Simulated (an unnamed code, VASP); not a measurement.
## MnBr3: VASP beside the unnamed code

```xyz
4
Lattice="5.3147 0.0151 0.0512 0.0151 5.2266 -0.0405 0.0512 -0.0405 5.2301" Properties=species:S:1:pos:R:3 pbc="T T T"
Mn   -0.0037    0.0105    0.0343
Br    2.7124   -0.0315    0.0120
Br    0.0019   -0.0169    2.5834
Br   -0.0201    2.6385   -0.0093
```

Change from the starting cell: all atoms moved at random (sigma 0.03 Å), cell strained at random (1 %).

Alike in both runs: task single point; functional PBE; k mesh 6 × 6 × 6; occupations gaussian, width 0.05 eV; collinear spin; Hubbard terms Mn d U = 3.9 eV.

|  | VASP | unnamed code |
| --- | --- | --- |
| version | VASP 6.6.1 | unnamed code |
| potentials or method | VASP PAW PBE potentials, release 64 (Mn_pv, Br) | scalar-relativistic, plane waves, PAW |
| plane-wave cutoff (eV) | 500 | 420 |
| valence electrons in the cell | 34 | 36 |

```csv
,VASP,unnamed code,unnamed code less VASP
gap on the k mesh at the Fermi level (eV),none,none,-
pressure (GPa),-0.1,0.1,+0.27
"traceless stress, the component that is largest in VASP (GPa)",-0.48,-0.49,-0.004
rms of the force components (eV/Å),0.158,0.157,-0.0002
net moment per atom (μB),1.04,1.04,-0.001
size of the moment on the site where the two differ most (μB),4.45,4.35,-0.094
```

Site moments also hang on the region over which each program counts them. The programs project onto different local orbitals, so the same U acts differently, and such runs can settle in different states. Atom by atom the forces differ by 0.003 eV/Å (rms over components). A gap of «none» marks a metal or a gap that the smearing closes. VASP's potentials hold 34 valence electrons a cell and the unnamed code's 36, so a difference there can come from the potentials and not from the codes. The unnamed code's warnings: filled band counts differ across k points.

How long it took:

|  | VASP | unnamed code |
| --- | --- | --- |
| wall time | not given | 75 s |
| run on | 4 cores (one MPI rank each) | 2 threads |
| processor | Intel Xeon Platinum 8259CL (Skylake/Cascade Lake) | Arm Neoverse V2 |
| launch command | `mpirun -np 4 vasp_std > vasp.out` | `dft run input.yaml --threads 2 --pin off --max-ram 2662MiB --backend cpu --events-out ev --progress --plain --runs-dir out` |

Each time is that of a single run on a shared host, so it is rough. A run may also have computed things that aren't shown. The unnamed code was a development build. These times show the scale of the cost.
